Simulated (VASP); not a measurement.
# Ge2Sb (P-3m1) in VASP: a series of runs, part 2 of 2

VASP 6.6.1. The steps go on from the part before.

**3. Single point, PBE**

This run uses another cell than the first one, of 25.44 Å³/atom.

The input, INCAR:

```
SYSTEM = Ge2Sb
ALGO = Normal
EDIFF = 1E-6
ENCUT = 520
GGA = PE
ISIF = 2
ISMEAR = 0
LASPH = .TRUE.
LCHARG = .FALSE.
LREAL = .FALSE.
LWAVE = .FALSE.
NBANDS = 24
NELM = 80
PREC = Accurate
SIGMA = 0.1
```

The input, KPOINTS:

```
k-points
0
G
  6 6 4
  0 0 0
```

The input, POSCAR:

```
Ge2Sb
1.0
    3.7763865600      0.0000000000      0.0000000000
   -1.8881932800      3.2704467000      0.0000000000
    0.0000000000      0.0000000000      6.1801891400
Ge Sb
2 1
Direct
    0.6666666700      0.3333333300      0.7620900300
    0.3333333300      0.6666666700      0.2379099700
    0.0000000000      0.0000000000      0.0000000000
```

Potentials or basis: VASP PAW PBE potentials, release 64 (Ge_d, Sb).

Command:

```
$ cat potpaw_PBE.64/Ge_d/POTCAR potpaw_PBE.64/Sb/POTCAR > POTCAR
$ mpirun -np 1 vasp_std > vasp.out
```

OUTCAR:

```text
SYSTEM = Ge2Sb
   EDIFF = 1E-6
   ENCUT = 520
   GGA = PE
   ISIF = 2
   ISMEAR = 0
   LASPH = .TRUE.
   LREAL = .FALSE.
   NELM = 80
   PREC = Accurate

 ion  position               nearest neighbor table
   1  0.667  0.333  0.762-   3 2.63   3 2.63   3 2.63
   2  0.333  0.667  0.238-   3 2.63   3 2.63   3 2.63
   3  0.000  0.000  0.000-   1 2.63   2 2.63   1 2.63   2 2.63   1 2.63   2 2.63

  LATTYP: Found a hexagonal cell.
 ALAT       =     3.7763865600
 C/A-ratio  =     1.6365350956

  Lattice vectors:

 A1 = (   3.7763865600,   0.0000000000,   0.0000000000)
 A2 = (  -1.8881932800,   3.2704467000,   0.0000000000)
 A3 = (   0.0000000000,   0.0000000000,   6.1801891400)

Analysis of symmetry for initial positions (statically):
=====================================================================
 Subroutine PRICEL returns:
 Original cell was already a primitive cell.

 Routine SETGRP: Setting up the symmetry group for a
 hexagonal supercell.

 Subroutine GETGRP returns: Found 12 space group operations
 (whereof 12 operations were pure point group operations)
 out of a pool of 24 trial point group operations.

The static configuration has the point symmetry D_3d.

Analysis of symmetry for dynamics (positions and initial velocities):
=====================================================================
 Subroutine PRICEL returns:
 Original cell was already a primitive cell.

 Routine SETGRP: Setting up the symmetry group for a
 hexagonal supercell.

 Subroutine GETGRP returns: Found 12 space group operations
 (whereof 12 operations were pure point group operations)
 out of a pool of 24 trial point group operations.

The dynamic configuration has the point symmetry D_3d.

 Subroutine INISYM returns: Found 12 space group operations
 (whereof 12 operations are pure point group operations),
 and found     1 'primitive' translations

----------------------------------------------------------------------------------------

                                     Primitive cell

  volume of cell :      76.3282

  direct lattice vectors                    reciprocal lattice vectors
     3.776386560  0.000000000  0.000000000     0.264803400  0.152884314  0.000000000
    -1.888193280  3.270446700  0.000000000     0.000000000  0.305768628  0.000000000
     0.000000000  0.000000000  6.180189140     0.000000000  0.000000000  0.161807346

  length of vectors
     3.776386560  3.776386564  6.180189140     0.305768628  0.305768628  0.161807346

  position of ions in fractional coordinates (direct lattice)
     0.666666670  0.333333330  0.762090030
     0.333333330  0.666666670  0.237909970
     0.000000000  0.000000000  0.000000000

  ion indices of the primitive-cell ions
   primitive index   ion index
                 1           1
                 2           2
                 3           3

----------------------------------------------------------------------------------------

 KPOINTS: k-points

Automatic generation of k-mesh.
 Grid dimensions read from file:
 generate k-points for:    6    6    4

 Generating k-lattice:

  Cartesian coordinates                     Fractional coordinates (reciprocal lattice)
     0.044133900  0.025480719  0.000000000     0.166666667  0.000000000  0.000000000
     0.000000000  0.050961438  0.000000000     0.000000000  0.166666667  0.000000000
     0.000000000  0.000000000  0.040451836     0.000000000  0.000000000  0.250000000

  Length of vectors
     0.050961438  0.050961438  0.040451836

  Shift w.r.t. Gamma in fractional coordinates (k-lattice)
     0.000000000  0.000000000  0.000000000

 Subroutine IBZKPT returns following result:
 ===========================================

 Found     24 irreducible k-points:

 Following reciprocal coordinates:
            Coordinates               Weight
  0.000000  0.000000  0.000000      1.000000
  0.166667  0.000000  0.000000      6.000000
  0.333333 -0.000000  0.000000      6.000000
  0.500000  0.000000  0.000000      3.000000
  0.166667  0.166667  0.000000      6.000000
  0.333333  0.166667  0.000000     12.000000
[... 16 lines left out ...]
  0.333333  0.166667  0.500000     12.000000
  0.333333  0.333333  0.500000      2.000000
   k-points           NKPTS =     24   k-points in BZ     NKDIM =     24   number of bands    NBANDS=     24
   number of dos      NEDOS =    301   number of ions     NIONS =      3
   total plane-waves  NPLWV =  37632
   dimension x,y,z NGX =    28 NGY =   28 NGZ =   48
   dimension x,y,z NGXF=    56 NGYF=   56 NGZF=   96
   ions per type =               2   1
   NGX,Y,Z   is equivalent  to a cutoff of  12.33, 12.33, 12.91 a.u.
   NGXF,Y,Z  is equivalent  to a cutoff of  24.65, 24.65, 25.82 a.u.
 SYSTEM =  Ge2Sb
   PREC   = accura    normal or accurate (medium, high low for compatibility)
   ISTART =      0    job   : 0-new  1-cont  2-samecut
   ICHARG =      2    charge: 1-file 2-atom 10-const
   ISPIN  =      1    spin polarized calculation?
   LNONCOLLINEAR =      F non collinear calculations
   LSORBIT =      F    spin-orbit coupling
   LASPH  =      T    aspherical Exc in radial PAW
   ENCUT  =  520.0 eV  38.22 Ry    6.18 a.u.   7.02  7.02 11.49*2*pi/ulx,y,z
   NELM   =     80;   NELMIN=  2; NELMDL= -5     # of ELM steps
   EDIFF  = 0.1E-05   stopping-criterion for ELM
   LREAL  =      F    real-space projection
   EDIFFG = 0.1E-04   stopping-criterion for IOM
   NSW    =      0    number of steps for IOM
   IBRION =     -1    ionic relax: 0-MD 1-quasi-New 2-CG
   NFREE  =      0    steps in history (QN), initial steepest desc. (CG)
   ISIF   =      2    stress and relaxation
   ISYM   =      2    0-nonsym 1-usesym 2-fastsym
   POTIM  = 0.5000    time-step for ionic-motion
   TEBEG  =    0.0;   TEEND  =   0.0 temperature during run
   PSTRESS=    0.0 pullay stress
   NELECT =      33.0000    total number of electrons
   NUPDOWN=      -1.0000    fix difference up-down
   EMIN   =  10.00;   EMAX   =-10.00  energy-range for DOS
   EFERMI =   0.00;   METHOD = LEGACY
   ISMEAR =     0;   SIGMA  =   0.10  broadening in eV -4-tet -1-fermi 0-gaus
   EFERMI_NEDOS =   21; number of points for ismear=-14 and -15
   IALGO  =     38    algorithm
   IMIX   =      4    mixing-type and parameters
     AMIX     =   0.40;   BMIX     =  1.00
     AMIX_MAG =   1.60;   BMIX_MAG =  1.00
  volume/ion in A,a.u.               =      25.44       171.70
  Fermi-wavevector in a.u.,A,eV,Ry     =   1.237897  2.339285 20.849406  1.532388
  Thomas-Fermi vector in A             =   2.372445
   LORBIT       =      0    0 simple, 1 ext, 2 COOP (PROOUT), +10 PAW based schemes
   GGA     = PE    functional components
   LHFCALC =     F    Hartree Fock is set to
   AEXX    =    0.0000 exact exchange contribution
   IVDW    =     0    specifies the selected vdW correction
   LEPSILON=     F    determine dielectric tensor
   LRPA    =     F    only Hartree local field effects (RPA)
 non-spin polarized calculation
 Gauss-broadening in eV      SIGMA  =   0.10
  energy-cutoff  :      520.00
  volume of cell :       76.33
 maximum number of plane-waves:      2066
   NGX = 13   NGY = 13   NGZ = 23

 number of electron      33.0000013 magnetization

 Free energy of the ion-electron system (eV)
  ---------------------------------------------------
  ext. energy  EPLUGINS =         0.00000000
  ---------------------------------------------------
  free energy    TOTEN  =       -11.03921197 eV

  energy without entropy =      -11.03442784  energy(sigma->0) =      -11.03681990

 E-fermi :   5.7471     XC(G=0):  -9.7034

 val. band max:        5.7355977447   @ k =   0.0000   0.0000   0.2500
 cond. band min:       5.7474628318   @ k =   0.1667   0.1667   0.0000
 fundamental gap:      0.0118650871
 Fermi energy:         5.7470597891

 k-point     1 :       0.0000    0.0000    0.0000
  band No.  band energies     occupation
      1     -19.0712      2.00000
      2     -19.0712      2.00000
      3     -19.0683      2.00000
      4     -19.0683      2.00000
      5     -19.0623      2.00000
      6     -19.0619      2.00000
[... 16 lines left out ...]
     23      12.8273      0.00000
     24      13.5272      0.00000
[... 598 lines left out ...]
      2     -19.0725      2.00000
      3     -19.0725      2.00000
      4     -19.0707      2.00000
      5     -19.0551      2.00000
      6     -19.0551      2.00000
[... 16 lines left out ...]
     23      13.5003      0.00000
     24      13.5004      0.00000

------------------------ aborting loop because EDIFF is reached ----------------------------------------

  FORCE on cell =-STRESS in cart. coord.  units (eV):
  Direction    XX          YY          ZZ          XY          YZ          ZX
  --------------------------------------------------------------------------------------
  -------------------------------------------------------------------------------------
  Total        7.0681729      7.0681729      3.3796551      0.0000000      0.0000000      0.0000000
  in kB      148.3653422    148.3653426     70.9410614      0.0000000      0.0000000      0.0000000
  external PRESSURE =     122.5572488 kB  Pullay stress =       0.0000000 kB

 VOLUME and BASIS-vectors are now :
 -----------------------------------------------------------------------------
  energy-cutoff  :      520.00
  volume of cell :       76.33
      direct lattice vectors                 reciprocal lattice vectors
     3.776386560  0.000000000  0.000000000     0.264803400  0.152884314  0.000000000
    -1.888193280  3.270446700  0.000000000     0.000000000  0.305768628  0.000000000
     0.000000000  0.000000000  6.180189140     0.000000000  0.000000000  0.161807346

 POSITION                                       TOTAL-FORCE (eV/Angst)
 -----------------------------------------------------------------------------------
      1.88819      1.09015      4.70986        -0.000000      0.000000     -2.151497
     -0.00000      2.18030      1.47033         0.000000     -0.000000      2.151497
      0.00000      0.00000      0.00000        -0.000000      0.000000      0.000000
 -----------------------------------------------------------------------------------
    total drift:                                0.000000      0.000000      0.000000

  FREE ENERGIE OF THE ION-ELECTRON SYSTEM (eV)
  ---------------------------------------------------
  free  energy   TOTEN  =       -11.0392119702 eV

  energy  without entropy=      -11.0344278359  energy(sigma->0) =      -11.03681990
```

stdout:

```text
POSCAR found type information on POSCAR GeSb
 POSCAR found :  2 types and       3 ions
 scaLAPACK will be used
 LDA part: xc-table for (Slater+PW92), standard interpolation
 POSCAR, INCAR and KPOINTS ok, starting setup
 FFT: planning ... GRIDC
 FFT: planning ... GRID_SOFT
 FFT: planning ... GRID
 WAVECAR not read
 entering main loop
```

Wall time 25 s (1 thread of Intel Xeon Platinum 8488C (Sapphire Rapids), shared host); peak memory 0.2 GiB.

Results:

| Property | Result |
| --- | --- |
| Free energy | -11.0392 eV |
| Pressure | 12.3 GPa |
| Largest force | 2.151 eV/Å |
| Band gap on the k mesh | zero (an odd number of electrons rules out a gap without spin polarisation) |

Forces on the atoms (eV/Å):
```
Ge   0.000  0.000 -2.151
Ge   0.000  0.000  2.151
Sb   0.000  0.000  0.000
```

Caveat: the stress differs along the axes, from 7 to 15 GPa; spin-orbit coupling is left out, which moves the levels of the heavy elements; an odd number of electrons without spin polarisation forces a metal; a magnetic or distorted state may lie lower.

**4. Relaxation of cell and atoms, PBE**

This run uses another cell than the first one, of 25.44 Å³/atom.

The input, INCAR:

```
PREC = Accurate ; ENCUT = 600
EDIFF = 1E-6 ; ISMEAR = 0
SIGMA = 0.1 ; LREAL = False
LASPH = True ; NELM = 60
ALGO = Normal ; ISIF = 3
LWAVE = False ; LCHARG = False
GGA = PE ; IBRION = 2
NSW = 90 ; EDIFFG = -0.04
```

The input, KPOINTS:

```
Automatic mesh
0
Gamma
  6 6 4
```

POSCAR is that of step 3.

Potentials or basis: VASP PAW PBE potentials, release 64 (Ge_d, Sb).

Command:

```
$ cat potpaw_PBE.64/Ge_d/POTCAR potpaw_PBE.64/Sb/POTCAR > POTCAR
$ mpirun -np 1 vasp_std > vasp.out
```

OUTCAR:

```text
PREC = Accurate
   ENCUT = 600
   EDIFF = 1E-6
   ISMEAR = 0
   LREAL = False
   LASPH = True
   NELM = 60
   ISIF = 3
   GGA = PE
   IBRION = 2
   NSW = 90
   EDIFFG = -0.04

 ion  position               nearest neighbor table
   1  0.667  0.333  0.762-   3 2.63   3 2.63   3 2.63
   2  0.333  0.667  0.238-   3 2.63   3 2.63   3 2.63
   3  0.000  0.000  0.000-   1 2.63   2 2.63   1 2.63   2 2.63   1 2.63   2 2.63

  LATTYP: Found a hexagonal cell.
 ALAT       =     3.7763865600
 C/A-ratio  =     1.6365350956

  Lattice vectors:

 A1 = (   3.7763865600,   0.0000000000,   0.0000000000)
 A2 = (  -1.8881932800,   3.2704467000,   0.0000000000)
 A3 = (   0.0000000000,   0.0000000000,   6.1801891400)

Analysis of symmetry for initial positions (statically):
=====================================================================
 Subroutine PRICEL returns:
 Original cell was already a primitive cell.

 Routine SETGRP: Setting up the symmetry group for a
 hexagonal supercell.

 Subroutine GETGRP returns: Found 12 space group operations
 (whereof 12 operations were pure point group operations)
 out of a pool of 24 trial point group operations.

The static configuration has the point symmetry D_3d.

Analysis of symmetry for dynamics (positions and initial velocities):
[... 142 lines left out ...]
   LRPA    =     F    only Hartree local field effects (RPA)
 conjugate gradient relaxation of ions
 non-spin polarized calculation
 Gauss-broadening in eV      SIGMA  =   0.10
  energy-cutoff  :      600.00
  volume of cell :       76.33
 maximum number of plane-waves:      2567
   NGX = 15   NGY = 15   NGZ = 25

--------------------------------------- Ionic step        1  -------------------------------------------

 number of electron      33.0000024 magnetization

 Free energy of the ion-electron system (eV)
  ---------------------------------------------------
  ext. energy  EPLUGINS =         0.00000000
  ---------------------------------------------------
  free energy    TOTEN  =       -11.03934873 eV

  energy without entropy =      -11.03456536  energy(sigma->0) =      -11.03695705

 E-fermi :   5.7470     XC(G=0):  -9.7034

 val. band max:        5.7356085446   @ k =   0.0000   0.0000   0.2500
 cond. band min:       5.7474031919   @ k =   0.1667   0.1667   0.0000
 fundamental gap:      0.0117946474
 Fermi energy:         5.7470263707
[... 1775 lines left out ...]
     19      12.5462      0.00000
     20      13.5319      0.00000

[... ionic steps 4 to 62 ...]

--------------------------------------- Ionic step       63  -------------------------------------------

 number of electron      33.0000039 magnetization

------------------------ aborting loop because EDIFF is reached ----------------------------------------
[... 69 lines left out ...]
--------------------------------------- Ionic step       65  -------------------------------------------

 number of electron      33.0000048 magnetization

 Free energy of the ion-electron system (eV)
  ---------------------------------------------------
  ext. energy  EPLUGINS =         0.00000000
  ---------------------------------------------------
  free energy    TOTEN  =       -12.26248211 eV

  energy without entropy =      -12.25566763  energy(sigma->0) =      -12.25907487

 E-fermi :   7.2531     XC(G=0): -10.7670

 val. band max:        7.1784995735   @ k =   0.1667   0.0000   0.2500
 cond. band min:       7.2896067926   @ k =   0.0000   0.0000   0.5000
 fundamental gap:      0.1111072192
 Fermi energy:         7.2530640122
[... 580 lines left out ...]
  FREE ENERGIE OF THE ION-ELECTRON SYSTEM (eV)
  ---------------------------------------------------
  free  energy   TOTEN  =       -12.2624821064 eV

  energy  without entropy=      -12.2556676318  energy(sigma->0) =      -12.25907487

 reached required accuracy - stopping structural energy minimisation
```

OSZICAR:

```text
N       E                     dE             d eps       ncg     rms          rms(c)
DAV:   1     0.250422388898E+03    0.25042E+03   -0.17813E+04  1016   0.379E+03
DAV:   2     0.274892976982E+02   -0.22293E+03   -0.21672E+03   964   0.686E+02
[... 574 lines left out ...]
DAV:   1    -0.122687420193E+02   -0.65493E-02   -0.17679E-01  1272   0.449E+00    0.473E-01
DAV:   2    -0.122644741426E+02    0.42679E-02   -0.67024E-03  1192   0.160E+00    0.284E-01
DAV:   3    -0.122624814658E+02    0.19927E-02   -0.48076E-03  1280   0.124E+00    0.371E-02
DAV:   4    -0.122624844286E+02   -0.29628E-05   -0.10687E-03  1076   0.516E-01    0.208E-02
DAV:   5    -0.122624823660E+02    0.20627E-05   -0.32714E-05  1276   0.880E-02    0.853E-03
DAV:   6    -0.122624821064E+02    0.25955E-06   -0.23650E-06   696   0.179E-02
  65 F= -.12262482E+02 E0= -.12259075E+02  d E =-.724036E-02
```

CONTCAR:

```text
Ge2Sb
   1.00000000000000
     4.7827851642117549    0.0000000000000003   -0.0000000000000000
    -2.3913925821058775    4.1420134615391513   -0.0000000000000003
    -0.0000000000000000   -0.0000000000000004    3.3220037416196369
  Ge              Sb
     2     1
Direct
     0.6666666699999979    0.3333333300000021    0.5915374646687535
     0.3333333300000021    0.6666666699999979    0.4084625353312469
     0.0000000000000000    0.0000000000000000    0.0000000000000000

  0.00000000E+00  0.00000000E+00  0.00000000E+00
  0.00000000E+00  0.00000000E+00  0.00000000E+00
  0.00000000E+00  0.00000000E+00  0.00000000E+00
```

Wall time 20 min (1 thread of Intel Xeon Platinum 8488C (Sapphire Rapids), shared host); peak memory 0.22 GiB.

Results:

```yaml
Free_energy: -12.2625 eV
Relaxed_volume: 21.94 Å³/atom
Relaxed_cell: a = 4.783 Å, b = 4.783 Å, c = 3.322 Å, α = 90.00°, β = 90.00°, γ = 120.00°
Space_group_after_relaxing_to_0.1_Å: P-3m1 (No. 164)
Pressure_after_relaxing: 0.0 GPa
Largest_force_after_relaxing: 0.006 eV/Å
Band_gap_on_the_k_mesh: zero (an odd number of electrons rules out a gap without spin polarisation)
```

Forces on the atoms (eV/Å):
```
Ge   0.000  0.000 -0.006
Ge   0.000  0.000  0.006
Sb   0.000  0.000  0.000
```

Final structure:
```yaml
crystal:
  lattice:
    - [4.78279, 0.00000, 0.00000]
    - [-2.39139, 4.14201, 0.00000]
    - [0.00000, 0.00000, 3.32200]
  atoms:
    - { symbol: Ge, position: [0.66667, 0.33333, 0.59154] }
    - { symbol: Ge, position: [0.33333, 0.66667, 0.40846] }
    - { symbol: Sb, position: [0.00000, 0.00000, 0.00000] }
```

Levels at points of the mesh, in eV from the Fermi level:
```
           k point  band 15  band 16  band 17  band 18  band 19  band 20
(0.00, 0.00, 0.00)    -3.05    -2.60    -2.60     0.88     3.14     6.31
(0.50, 0.00, 0.00)     1.15     1.36     2.05     3.02     3.70     4.17
(0.00, 0.00, 0.50)    -1.27    -1.27    -1.09     0.04     0.04     0.27
(0.50, 0.00, 0.50)    -3.23    -2.13    -1.63    -1.31     3.90     4.67
```

Caveat: a cell axis changed by over 15 % at a fixed basis, so the end point is rough; spin-orbit coupling is left out, which moves the levels of the heavy elements; an odd number of electrons without spin polarisation forces a metal; a magnetic or distorted state may lie lower.

**5. Overview**

```csv
task,cell,cutoff (eV),gap on the mesh (eV),pressure (GPa),largest force (eV/Å)
single point,"a = 3.972, b = 3.972, c = 5.049 Å, angles 90.0, 90.0, 120.0°, 3 atoms, atomic positions A",520,none,-0.2,0.01
single point,"a = 3.776, b = 3.776, c = 6.180 Å, angles 90.0, 90.0, 120.0°, 3 atoms, atomic positions B",520,none,12.3,2.15
relaxation of cell and atoms,"relaxed from a = 3.776, b = 3.776, c = 6.180 Å, angles 90.0, 90.0, 120.0°, 3 atoms, atomic positions B",600,none,0.0,0.01
```

Alike in all rows: level PBE; potentials or basis VASP PAW PBE potentials, release 64 (Ge_d, Sb); no spin polarisation; k mesh 6 × 6 × 4; smearing gaussian 0.1 eV.

Caveats: spin-orbit coupling is left out, which moves the levels of the heavy elements; an odd number of electrons without spin polarisation forces a metal; a magnetic or distorted state may lie lower; the stress differs along the axes, from 7 to 15 GPa (at least some runs); a cell axis changed by over 15 % at a fixed basis, so the end point is rough (at least some runs).

Total energies depend on the potentials used, so only differences within one code and one set of settings carry meaning.

The gap in the log of VASP goes by the Fermi energy; the results here count the filled bands.